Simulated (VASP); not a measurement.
Wanted: the native input for a VASP 6.6.1 run.

* Task: single point
* Functional: LDA
* Potentials or basis: VASP PAW LDA potentials, release 64 (Mn_pv)
* Cutoff: 500 eV
* k mesh: 13 × 13 × 17
* Occupations: fermi-dirac, width 0.1 eV
* Spin: no spin polarisation
* Dipole correction: no
* Further INCAR settings: ALGO = Normal; EDIFF = 1e-06; NBANDS = 26

The structure of Mn lies in POSCAR:

```
Mn
1.0
    3.8183517261      0.0000000000      0.0000000000
   -1.9091758630      3.3067895954      0.0000000000
    0.0000000000      0.0000000000      2.4024539521
Mn
3
Direct
    1.0000000000      1.0000000000      0.0000000000
    0.3333333333      0.6666666667      0.5000000000
    0.6666666667      0.3333333333      0.5000000000
```

This isn't the form of Mn at room conditions, which is a 58-atom cubic cell.

The input as run:

INCAR

```
  ALGO = Normal
  EDIFF = 1E-6
  ENCUT = 500
  GGA_COMPAT = F
  ISIF = 2
  ISMEAR = -1
  LASPH = T
  LCHARG = T
  LELF = T
  LREAL = F
  LVHAR = T
  LWAVE = F
  NBANDS = 26
  NELM = 120
  PREC = Accurate
  SIGMA = 0.1
```

KPOINTS

```
k-points
0
Gamma
  13 13 17
```

Potentials or basis: VASP PAW LDA potentials, release 64 (Mn_pv).

Command:

```console
$ cat potpaw_LDA.64/Mn_pv/POTCAR > POTCAR
$ mpirun -np 1 vasp_std > vasp.out
```

It gave:

```json
{
  "Pressure": "0.6 GPa",
  "Band gap on the k mesh": "zero (an odd number of electrons rules out a gap without spin polarisation)"
}
```

Caveat: the run has no spin polarisation.

Run time: 3.1 min on 1 thread of Intel Xeon 8259CL (shared host), peak memory 0.21 GiB.
